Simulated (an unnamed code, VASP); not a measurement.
# InP: VASP beside the unnamed code

INCAR

```
SYSTEM = InP
PREC     = Accurate       ! precision mode
ENCUT    = 520            ! plane-wave cutoff, eV
EDIFF    = 1E-6           ! SCF threshold, eV
ISMEAR   = -1             ! smearing method
SIGMA    = 0.03           ! smearing width, eV
LREAL    = .False.        ! projectors in reciprocal space
LASPH    = .True.         ! aspherical terms in the spheres
NELM     = 100            ! most SCF steps
ALGO     = Normal         ! electronic algorithm
ISIF     = 2              ! what is computed and relaxed
LWAVE    = .False.        ! write WAVECAR
LCHARG   = .False.        ! write CHGCAR
GGA      = PE             ! functional
NBANDS   = 16             ! bands
```

File KPOINTS:

```
regular mesh
0
Gamma
  11 11 11
  0 0 0
```

The input POSCAR:

```
InP
1.0
   -0.0285500000      2.8407250000      2.8407250000
    2.8407250000     -0.0285500000      2.8407250000
    2.8407250000      2.8407250000     -0.0285500000
In P
1 1
Direct
    0.0000000000      0.0000000000      0.0000000000
    0.5000000000      0.5000000000      0.5000000000
```

Input for the unnamed code:

```yaml
crystal:
  lattice:
    - [-0.02855, 2.840725, 2.840725]
    - [2.840725, -0.02855, 2.840725]
    - [2.840725, 2.840725, -0.02855]
  atoms:
    - { symbol: In, position: [0.0, 0.0, 0.0] }
    - { symbol: P, position: [0.5, 0.5, 0.5] }
kpoints:
  mp_grid: { grid: [11, 11, 11] }
  band_path:
    path:
      - [0.0, 0.0, 0.0]
      - [0.5, 0.5, 0.5]
      - [0.2525443832, 0.5, 0.7474556168]
      - [-0.2525443832, 0.2525443832, 0.5]
      - [0.0, 0.0, 0.5]
      - [0.0, 0.0, 0.0]
      - [-0.3762721916, 0.0, 0.3762721916]
      - [0.0, 0.3762721916, 0.6237278084]
      - [0.0, 0.5, 0.5]
    npoints: 5
scf:
  occupations: { method: fermi_dirac, width: 0.03 }
hamiltonian:
  xc: pbe
  pseudopotentials: { kind: all_electron, lapw: { basis_error: 0.00025 } }
output:
  forces: true
  stress: true
  eigenvalues: true
```

Change from the starting cell: equal xy, yz and zx shear strains of -1 %.

Alike in both runs: task single point; functional PBE; k mesh 11 × 11 × 11; occupations fermi-dirac, width 0.03 eV; no spin polarisation.

```csv
,VASP,unnamed code
version,VASP 6.6.1,unnamed code
potentials or method,"VASP PAW PBE potentials, release 64 (In_d, P), cutoff 520 eV","all-electron LAPW, scalar-relativistic"
```

|  | VASP | unnamed code | unnamed code less VASP |
| --- | --- | --- | --- |
| pressure (GPa) | -5.4 | -5.4 | +0.05 |
| traceless stress, the component that is largest in VASP (GPa) | 0.28 | 0.28 | 0.000 |

The unnamed code ran all-electron here, and VASP with PAW potentials.

Run times:

|  | VASP | unnamed code |
| --- | --- | --- |
| wall time | not given | 16 s |
| run on | 1 core | 1 thread |
| processor | Intel Xeon 6975P-C (Granite Rapids) | Intel Xeon 6975P-C (Granite Rapids) |
| launch command | `mpirun -np 1 vasp_std > vasp.out` | `dft run input.yaml --threads 1 --pin off --max-ram 3072MiB --backend cpu --events-out ev --progress --plain --runs-dir out` |

Each run was timed once on a host shared with other jobs, which can slow it. A time includes anything else that the run computed. The unnamed code was a development build.
